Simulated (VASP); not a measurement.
# Ca in VASP: a series of runs

The runs below take Ca through single point, relaxation of cell and atoms, with PBEsol.

All numbers are computed with VASP 6.6.1; they aren't measurements. Logs are shortened: lines on timing, memory, paths and dates and some standing lists are left out, and cuts for length are marked.

## (1) The cell of the first run

The typed cell holds 2 atoms: a = 6.665 Å, b = 6.665 Å, c = 6.665 Å, α = 33.61°, β = 33.61°, γ = 33.61°.

## (2) Single point, PBEsol

INCAR

```
SYSTEM = Ca
  ALGO = Normal
  EDIFF = 1E-6
  ENCUT = 520
  GGA = PS
  ISIF = 2
  ISMEAR = 0
  LASPH = .TRUE.
  LCHARG = .FALSE.
  LREAL = .FALSE.
  LWAVE = .FALSE.
  NBANDS = 17
  NELM = 60
  PREC = Accurate
  SIGMA = 0.1
```

KPOINTS

```
k-points
0
G
  6 6 6
  0 0 0
```

POSCAR

```
Ca
1.0
    1.9272003165      1.1126696215      6.2826692685
   -1.9272003165      1.1126696215      6.2826692685
    0.0000000000     -2.2253392430      6.2826692685
Ca
2
Direct
    0.2500175787      0.2500175787      0.2500175787
    0.7499824213      0.7499824213      0.7499824213
```

Potentials or basis: VASP PAW PBE potentials, release 64 (Ca_sv).

Started as:

```bash
> cat potpaw_PBE.64/Ca_sv/POTCAR > POTCAR
> mpirun -np 1 vasp_std > vasp.out
```

OUTCAR:

```text
SYSTEM = Ca
   EDIFF = 1E-6
   ENCUT = 520
   GGA = PS
   ISIF = 2
   ISMEAR = 0
   LASPH = .TRUE.
   LREAL = .FALSE.
   NELM = 60
   PREC = Accurate

 ion  position               nearest neighbor table
   1  0.250  0.250  0.250-
   2  0.750  0.750  0.750-

  LATTYP: Found a trigonal (rhomboedric) cell.
 ALAT       =     6.6651382494
 COS(alpha) =     0.8327887905

  Lattice vectors:

 A1 = (   1.9272003165,   1.1126696215,   6.2826692685)
 A2 = (  -1.9272003165,   1.1126696215,   6.2826692685)
 A3 = (   0.0000000000,  -2.2253392430,   6.2826692685)

Analysis of symmetry for initial positions (statically):
=====================================================================
 Subroutine PRICEL returns:
 Original cell was already a primitive cell.

 Routine SETGRP: Setting up the symmetry group for a
 trigonal (rhombohedral) supercell.

 Subroutine GETGRP returns: Found 12 space group operations
 (whereof 12 operations were pure point group operations)
 out of a pool of 12 trial point group operations.

The static configuration has the point symmetry D_3d.

Analysis of symmetry for dynamics (positions and initial velocities):
=====================================================================
 Subroutine PRICEL returns:
 Original cell was already a primitive cell.

 Routine SETGRP: Setting up the symmetry group for a
 trigonal (rhombohedral) supercell.

 Subroutine GETGRP returns: Found 12 space group operations
 (whereof 12 operations were pure point group operations)
 out of a pool of 12 trial point group operations.

The dynamic configuration has the point symmetry D_3d.

 Subroutine INISYM returns: Found 12 space group operations
 (whereof 12 operations are pure point group operations),
 and found     1 'primitive' translations

----------------------------------------------------------------------------------------

                                     Primitive cell

  volume of cell :      80.8330

  direct lattice vectors                    reciprocal lattice vectors
     1.927200317  1.112669622  6.282669269     0.259443710  0.149789896  0.053056005
    -1.927200317  1.112669622  6.282669269    -0.259443710  0.149789896  0.053056005
     0.000000000 -2.225339243  6.282669269     0.000000000 -0.299579792  0.053056005

  length of vectors
     6.665138249  6.665138249  6.665138249     0.304241666  0.304241666  0.304241666

  position of ions in fractional coordinates (direct lattice)
     0.250017579  0.250017579  0.250017579
     0.749982421  0.749982421  0.749982421

[... 77 lines left out ...]
   LREAL  =      F    real-space projection
   EDIFFG = 0.1E-04   stopping-criterion for IOM
   NSW    =      0    number of steps for IOM
   IBRION =     -1    ionic relax: 0-MD 1-quasi-New 2-CG
   NFREE  =      0    steps in history (QN), initial steepest desc. (CG)
   ISIF   =      2    stress and relaxation
   ISYM   =      2    0-nonsym 1-usesym 2-fastsym
   POTIM  = 0.5000    time-step for ionic-motion
   TEBEG  =    0.0;   TEEND  =   0.0 temperature during run
   PSTRESS=    0.0 pullay stress
   NELECT =      20.0000    total number of electrons
   NUPDOWN=      -1.0000    fix difference up-down
   EMIN   =  10.00;   EMAX   =-10.00  energy-range for DOS
   EFERMI =   0.00;   METHOD = LEGACY
   ISMEAR =     0;   SIGMA  =   0.10  broadening in eV -4-tet -1-fermi 0-gaus
   EFERMI_NEDOS =   21; number of points for ismear=-14 and -15
   IALGO  =     38    algorithm
   IMIX   =      4    mixing-type and parameters
     AMIX     =   0.40;   BMIX     =  1.00
     AMIX_MAG =   1.60;   BMIX_MAG =  1.00
  volume/ion in A,a.u.               =      40.42       272.74
  Fermi-wavevector in a.u.,A,eV,Ry     =   1.027753  1.942171 14.371504  1.056276
  Thomas-Fermi vector in A             =   2.161714
   LORBIT       =      0    0 simple, 1 ext, 2 COOP (PROOUT), +10 PAW based schemes
   GGA     = PS    functional components
   LHFCALC =     F    Hartree Fock is set to
   AEXX    =    0.0000 exact exchange contribution
   IVDW    =     0    specifies the selected vdW correction
   LEPSILON=     F    determine dielectric tensor
   LRPA    =     F    only Hartree local field effects (RPA)
 non-spin polarized calculation
 Gauss-broadening in eV      SIGMA  =   0.10
  energy-cutoff  :      520.00
  volume of cell :       80.83
 maximum number of plane-waves:      2196
 NGX is ok and might be reduce to    50

 number of electron      19.9999998 magnetization

 Free energy of the ion-electron system (eV)
  ---------------------------------------------------
  ext. energy  EPLUGINS =         0.00000000
  ---------------------------------------------------
  free energy    TOTEN  =        -4.25146618 eV

  energy without entropy =       -4.22992201  energy(sigma->0) =       -4.24069409

 E-fermi :   2.0857     XC(G=0):  -7.9477

 val. band max:        2.0756412716   @ k =  -0.1667   0.1667   0.0000
 cond. band min:       2.0861375068   @ k =   0.1667  -0.0000  -0.0000
 fundamental gap:      0.0104962351
 Fermi energy:         2.0856544888

 k-point     1 :       0.0000    0.0000    0.0000
  band No.  band energies     occupation
      1     -39.6765      2.00000
      2     -39.6593      2.00000
      3     -20.8292      2.00000
      4     -20.6856      2.00000
      5     -20.6856      2.00000
      6     -20.6632      2.00000
[... 457 lines left out ...]
      4     -20.8017      2.00000
      5     -20.7330      2.00000
      6     -20.7138      2.00000
[... 9 lines left out ...]
     16       5.5494      0.00000
     17       6.3453      0.00000

 [... further k-points ...]

------------------------ aborting loop because EDIFF is reached ----------------------------------------

  FORCE on cell =-STRESS in cart. coord.  units (eV):
  Direction    XX          YY          ZZ          XY          YZ          ZX
  --------------------------------------------------------------------------------------
  -------------------------------------------------------------------------------------
  Total       -0.0078368     -0.0078368      0.0561941      0.0000000      0.0000000     -0.0000000
  in kB       -0.1553316     -0.1553316      1.1138149      0.0000000      0.0000000     -0.0000000
  external PRESSURE =       0.2677173 kB  Pullay stress =       0.0000000 kB

 VOLUME and BASIS-vectors are now :
 -----------------------------------------------------------------------------
  energy-cutoff  :      520.00
  volume of cell :       80.83
      direct lattice vectors                 reciprocal lattice vectors
     1.927200317  1.112669622  6.282669269     0.259443710  0.149789896  0.053056005
    -1.927200317  1.112669622  6.282669269    -0.259443710  0.149789896  0.053056005
     0.000000000 -2.225339243  6.282669269     0.000000000 -0.299579792  0.053056005

 POSITION                                       TOTAL-FORCE (eV/Angst)
 -----------------------------------------------------------------------------------
      0.00000      0.00000      4.71233         0.000000      0.000000     -0.001310
      0.00000      0.00000     14.13567         0.000000      0.000000      0.001310
 -----------------------------------------------------------------------------------
    total drift:                                0.000000      0.000000     -0.000000

  FREE ENERGIE OF THE ION-ELECTRON SYSTEM (eV)
  ---------------------------------------------------
  free  energy   TOTEN  =        -4.2514661757 eV

  energy  without entropy=       -4.2299220136  energy(sigma->0) =       -4.24069409
```

It took 2.5 min on 1 thread of Intel Xeon 6975P-C (Granite Rapids), shared host; peak memory 0.33 GiB.

What came out:

| Item | Value |
| --- | --- |
| Free energy | -4.2515 eV |
| Pressure | 0.0 GPa |
| Band gap on the k mesh | zero (bands 10 and 11 overlap by 0.16 eV) |

Stress tensor (GPa, compression positive):
```
-0.02  0.00  0.00
 0.00 -0.02  0.00
 0.00  0.00  0.11
```

Caveat: the PAW data sets were made with another functional, which shifts forces and pressure a little.

## (3) Single point, PBEsol

INCAR

```
SYSTEM = Ca
PREC = Accurate
ENCUT = 520
EDIFF = 1E-6
ISMEAR = 0
SIGMA = 0.1
LREAL = .False.
LASPH = .True.
NELM = 60
ALGO = Fast
ISIF = 2
LWAVE = .False.
LCHARG = .True.
GGA = PS
LELF = .True.
LVHAR = .True.
NBANDS = 11
```

KPOINTS

```
Automatic mesh
0
Gamma
  18 18 18
  0 0 0
```

POSCAR

```
Ca
1.0
    0.0000000000      2.7255340864      2.7255340864
    2.7255340864      0.0000000000      2.7255340864
    2.7255340864      2.7255340864      0.0000000000
Ca
1
Direct
    0.5000000000      0.5000000000      0.5000000000
```

Potentials or basis: VASP PAW PBE potentials, release 64 (Ca_sv).

Started as:

```bash
> cat potpaw_PBE.64/Ca_sv/POTCAR > POTCAR
> mpirun -np 1 vasp_std > vasp.out
```

It took 1.8 min on 1 thread of Intel Xeon 6975P-C (Granite Rapids), shared host; peak memory 0.22 GiB.

Results (log left out):

```yaml
Free_energy: -2.1368 eV
Pressure: 0.1 GPa
Band_gap_on_the_k_mesh: zero (bands 5 and 6 overlap by 0.27 eV)
```

Levels at points of the mesh, in eV from the Fermi level:
```tsv
k point	band 2	band 3	band 4	band 5	band 6	band 7	band 8	band 9
(0.00, 0.00, 0.00)	-22.73	-22.73	-22.73	-4.10	2.38	2.38	2.38	3.52
(0.50, 0.00, 0.00)	-22.90	-22.75	-22.75	-1.02	-0.12	2.26	2.26	4.24
(0.50, 0.50, 0.00)	-22.89	-22.79	-22.79	-0.50	0.54	1.04	4.24	4.44
```

Caveat: the PAW data sets were made with another functional, which shifts forces and pressure a little.

## (4) Relaxation of cell and atoms, PBEsol

INCAR

```
ALGO = Normal
EDIFF = 1E-7
EDIFFG = -0.01
ENCUT = 600
GGA = PS
IBRION = 2
ISIF = 3
ISMEAR = 0
LASPH = T
LCHARG = F
LREAL = F
LWAVE = F
NELM = 60
NSW = 100
PREC = Accurate
SIGMA = 0.1
```

KPOINTS

```
k-points
0
Gamma
  18 18 18
```

POSCAR

```
Ca
1.0
    0.0000000000      2.7238081004      2.7238081004
    2.7238081004      0.0000000000      2.7238081004
    2.7238081004      2.7238081004      0.0000000000
Ca
1
Direct
    0.5000000000      0.5000000000      0.5000000000
```

Potentials or basis: VASP PAW PBE potentials, release 64 (Ca_sv).

Started as:

```bash
> cat potpaw_PBE.64/Ca_sv/POTCAR > POTCAR
> mpirun -np 1 vasp_std > vasp.out
```

OUTCAR:

```text
EDIFF = 1E-7
   EDIFFG = -0.01
   ENCUT = 600
   GGA = PS
   IBRION = 2
   ISIF = 3
   ISMEAR = 0
   LASPH = T
   LREAL = F
   NELM = 60
   NSW = 100
   PREC = Accurate

 ion  position               nearest neighbor table
   1  0.500  0.500  0.500-

  LATTYP: Found a face centered cubic cell.
 ALAT       =     5.4476162008

  Lattice vectors:

 A1 = (   0.0000000000,   2.7238081004,   2.7238081004)
 A2 = (   2.7238081004,   0.0000000000,   2.7238081004)
[... 514 lines left out ...]

 [... further k-points ...]

------------------------ aborting loop because EDIFF is reached ----------------------------------------

  FORCE on cell =-STRESS in cart. coord.  units (eV):
  Direction    XX          YY          ZZ          XY          YZ          ZX
  --------------------------------------------------------------------------------------
  -------------------------------------------------------------------------------------
  Total        0.0089863      0.0089863      0.0089863      0.0000000     -0.0000000     -0.0000000
  in kB        0.3548432      0.3548432      0.3548432      0.0000000     -0.0000000     -0.0000000
  external PRESSURE =       0.3548432 kB  Pullay stress =       0.0000000 kB

 VOLUME and BASIS-vectors are now :
 -----------------------------------------------------------------------------
  energy-cutoff  :      600.00
  volume of cell :       40.57
      direct lattice vectors                 reciprocal lattice vectors
     0.000000000  2.727354329  2.727354329    -0.183327848  0.183327848  0.183327848
     2.727354329 -0.000000000  2.727354329     0.183327848 -0.183327848  0.183327848
     2.727354329  2.727354329 -0.000000000     0.183327848  0.183327848 -0.183327848

 POSITION                                       TOTAL-FORCE (eV/Angst)
 -----------------------------------------------------------------------------------
      2.72735      2.72735      2.72735         0.000000     -0.000000      0.000000
 -----------------------------------------------------------------------------------
    total drift:                               -0.000000     -0.000000      0.000000

  FREE ENERGIE OF THE ION-ELECTRON SYSTEM (eV)
  ---------------------------------------------------
  free  energy   TOTEN  =        -2.1369765262 eV

  energy  without entropy=       -2.1293828050  energy(sigma->0) =       -2.13317967

 reached required accuracy - stopping structural energy minimisation
```

CONTCAR:

```text
Ca
   1.00000000000000
     0.0000000000000000    2.7273543285212503    2.7273543285212503
     2.7273543285212503   -0.0000000000000000    2.7273543285212503
     2.7273543285212503    2.7273543285212503   -0.0000000000000000
  Ca
     1
Direct
     0.5000000000000000    0.5000000000000000    0.5000000000000000

  0.00000000E+00  0.00000000E+00  0.00000000E+00
```

Wall time 1.9 min (1 thread of Intel Xeon 6975P-C (Granite Rapids), shared host); peak memory 0.25 GiB.

What came out:

```
Free energy                           : -2.1370 eV
Relaxed volume                        : 40.57 Å³/atom
Relaxed cell                          : a = 3.857 Å, b = 3.857 Å, c = 3.857 Å, α = 60.00°, β = 60.00°, γ = 60.00°
Space group after relaxing (to 0.1 Å) : Fm-3m (No. 225)
Energy gained by relaxing             : 0.1 meV/atom
Ionic steps                           : 2
Pressure after relaxing               : 0.0 GPa
Band gap on the k mesh                : zero (bands 5 and 6 overlap by 0.27 eV)
```

Final structure:
```xyz
1
Lattice="0.0000 2.7274 2.7274 2.7274 0.0000 2.7274 2.7274 2.7274 0.0000" Properties=species:S:1:pos:R:3 pbc="T T T"
Ca    2.7274    2.7274    2.7274
```

Caveat: the PAW data sets were made with another functional, which shifts forces and pressure a little.

## (5) The runs side by side

| task | cell | k mesh | cutoff (eV) | gap on the mesh (eV) | pressure (GPa) |
| --- | --- | --- | --- | --- | --- |
| single point | a = 6.665 Å, angles 33.6°, 2 atoms, atomic positions A | 6 × 6 × 6 | 520 | none | 0.0 |
| single point | a = 3.854 Å, angles 60.0°, 1 atom, atomic positions B | 18 × 18 × 18 | 520 | none | 0.1 |
| relaxation of cell and atoms | relaxed from a = 3.852 Å, angles 60.0°, 1 atom, atomic positions B | 18 × 18 × 18 | 600 | none | 0.0 |

Alike in all rows: level PBEsol; potentials or basis VASP PAW PBE potentials, release 64 (Ca_sv); no spin polarisation; smearing gaussian 0.1 eV.

Caveats: the PAW data sets were made with another functional, which shifts forces and pressure a little.

Total energies depend on the potentials used, so only differences within one code and one set of settings carry meaning.
